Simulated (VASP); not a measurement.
Write the native input for VASP 6.6.1 that does the following.

```yaml
Task: electric field gradients
Functional: PBE
Potentials_or_basis: VASP PAW PBE potentials, release 64 (Fe)
Cutoff: 520 eV
k_mesh: 18 × 18 × 18
Occupations: fermi-dirac, width 0.05 eV
Spin: collinear spin, ferromagnetic start
Starting_moments: "[3.0] μB"
Dipole_correction: no
Further_INCAR_settings: ALGO = Normal; EDIFF = 1e-08; NBANDS = 14
```

The structure of Fe lies in POSCAR:

```
Fe
1.0
    0.0000000000      1.7296335702      1.7296335702
    1.7296335702      0.0000000000      1.7296335702
    1.7296335702      1.7296335702      0.0000000000
Fe
1
Direct
    0.0000000000      0.0000000000      0.0000000000
```

This cell differs from its parent crystal: volume scaled by 0.98.

These files were run (other wordings do the same):

INCAR

```
SYSTEM = Fe
ALGO = Normal
EDIFF = 1E-8
ENCUT = 520
GGA = PE
ISIF = 2
ISMEAR = -1
ISPIN = 2
LASPH = .True.
LCHARG = .False.
LEFG = .True.
LMAXMIX = 4
LORBIT = 11
LREAL = .False.
LWAVE = .False.
MAGMOM = 3
NBANDS = 14
NELM = 150
PREC = Accurate
SIGMA = 0.05
```

KPOINTS

```
k-points
0
Gamma
  18 18 18
  0 0 0
```

Potentials or basis: VASP PAW PBE potentials, release 64 (Fe).

Launch:

```sh
$ cat potpaw_PBE.64/Fe/POTCAR > POTCAR
$ mpirun -np 1 vasp_std > vasp.out
```

It gave:

The pressure is 4.1 GPa and the net moment is 0.96 μB per cell. The site moments are Fe +0.95 μB. The valence electrons inside the program's atomic spheres are Fe 7.47.

Caveat: without QUAD_EFG the Cq values of the log hold for a quadrupole moment of 1 mb, not for the nuclei.

It took 53 s on 1 thread of Intel(R) Xeon(R) Platinum 8124M CPU @ 3.00GHz (Skylake/Cascade Lake), on a shared host, peak memory 0.16 GiB.
